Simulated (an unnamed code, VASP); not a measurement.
This is a calculation of KI for the unnamed code.

File input.yaml:

```yaml
crystal:
  lattice:
    - [0.0, 3.532775, 3.532775]
    - [3.532775, 0.0, 3.532775]
    - [3.532775, 3.532775, 0.0]
  atoms:
    - { symbol: I, position: [0.5, 0.5, 0.5] }
    - { symbol: K, position: [0.0, 0.0, 0.0] }
hamiltonian:
  xc:
    exchange: pbe
    correlation: pbe
    exx: { coeff: 0.5, omega: 0.2078699 }
  pseudopotentials: { kind: paw }
kpoints:
  mp_grid: { grid: [4, 4, 4] }
scf:
  occupations: { method: fermi_dirac, width: 0.05 }
output:
  forces: true
  stress: true
  eigenvalues: true
```

Potentials or basis: unnamed-code PAW.

Run with:

```bash
$ dft run input.yaml --threads 1 --pin off --max-ram 3584MiB --backend cpu --events-out ev --progress --plain --runs-dir out
```

Q: Translate it to VASP 6.6.1. Potentials there: VASP PAW PBE potentials, release 64 (I, K_sv).

A: As run (the cutoff follows the program's own potentials):

The input POSCAR:

```
KI
1.0
    0.0000000000      3.5327750000      3.5327750000
    3.5327750000      0.0000000000      3.5327750000
    3.5327750000      3.5327750000      0.0000000000
I K
1 1
Direct
    0.5000000000      0.5000000000      0.5000000000
    0.0000000000      0.0000000000      0.0000000000
```

Contents of INCAR.step1:

```
  PREC = Accurate
  ENCUT = 520
  EDIFF = 1E-5
  ISMEAR = -1
  SIGMA = 0.05
  LREAL = F
  LASPH = T
  NELM = 60
  ALGO = Normal
  ISIF = 2
  LWAVE = T
  LCHARG = F
  GGA = PE
  NBANDS = 15
```

Contents of INCAR.step2:

```
  PREC = Accurate
  ENCUT = 520
  EDIFF = 1E-6
  ISMEAR = -1
  SIGMA = 0.05
  LREAL = F
  LASPH = T
  NELM = 60
  ALGO = Normal
  ISIF = 2
  LWAVE = F
  LCHARG = F
  GGA = PE
  LHFCALC = T
  AEXX = 0.5
  HFSCREEN = 0.2078699
  PRECFOCK = Normal
  ISTART = 1
  NBANDS = 15
```

File KPOINTS:

```
regular mesh
0
Gamma
  4 4 4
```

Potentials or basis: VASP PAW PBE potentials, release 64 (I, K_sv).

The run is started by

```bash
$ cat potpaw_PBE.64/I/POTCAR potpaw_PBE.64/K_sv/POTCAR > POTCAR
$ cp INCAR.step1 INCAR
$ mpirun -np 1 vasp_std > vasp.out
$ cp INCAR.step2 INCAR
$ mpirun -np 1 vasp_std > vasp.out
```

Both were run:

|  | VASP | unnamed code | unnamed code less VASP |
| --- | --- | --- | --- |
| gap on the k mesh at the Fermi level (eV) | 5.99 | 6.00 | +0.013 |
| least direct gap on the mesh (eV) | 5.99 | 6.00 | +0.013 |
| pressure (GPa) | 0.2 | 0.2 | +0.02 |

VASP's potentials were made for PBE, not for PBE-based screened hybrid. The functional is the same, so the differences come from potentials, cutoffs and numerics. VASP's potentials hold 16 valence electrons a cell and the unnamed code's 26, so a difference there can come from the potentials and not from the codes.

Neither program's run includes spin-orbit coupling.

Run times:

- unnamed code: 37 s of wall time on 1 thread of an Intel Xeon at 2.3 GHz, started by `dft run input.yaml --threads 1 --pin off --max-ram 3584MiB --backend cpu --events-out ev --progress --plain --runs-dir out`.

Each time is that of a single run on a host shared with other jobs, which can slow it. A time includes anything else that the run computed. The unnamed code was a development build.
